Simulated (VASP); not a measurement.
Runs of VASP 6.6.1 on MgCdTe2. The typed cell holds 4 atoms: a = 4.553 Å, b = 4.553 Å, c = 6.483 Å, α = 90.00°, β = 90.00°, γ = 90.00°. 

```tsv
level	k mesh	gap on the mesh (eV)	pressure (GPa)	largest force (eV/Å)
RPBE	4 × 4 × 2	1.67	3.6	0.52
PBE+D3(BJ)	4 × 4 × 2	1.51	0.4	0.46
PBEsol	4 × 4 × 2	1.40	0.4	0.30
PBEsol	2 × 2 × 2	(b)	(a)	0.43
```

Alike in all rows: task single point; potentials or basis VASP PAW PBE potentials, release 64 (Cd, Te, Mg); no spin polarisation; cell as given; cutoff (eV) 520; smearing fermi-dirac 0.05 eV.

**Question.** Estimate the missing entries.

**Answer.** (a) 1.6; (b) 1.36.

Caveats: all runs use coarse meshes; spin-orbit coupling is left out, which moves the levels of the heavy elements; the PAW data sets were made with another functional, which shifts forces and pressure a little (at least some runs); three body term missing (at least some runs).

A k mesh can miss the band edges, and the runs leave out spin-orbit coupling on Cd, Te.

Timing: 4 timed runs behind this (inputs of 4 atoms) took 20 to 80 s of wall time each, on one MPI rank of Intel Xeon (Emerald Rapids) or Intel Xeon 8481C. The hosts were shared with other jobs, which can slow a run.
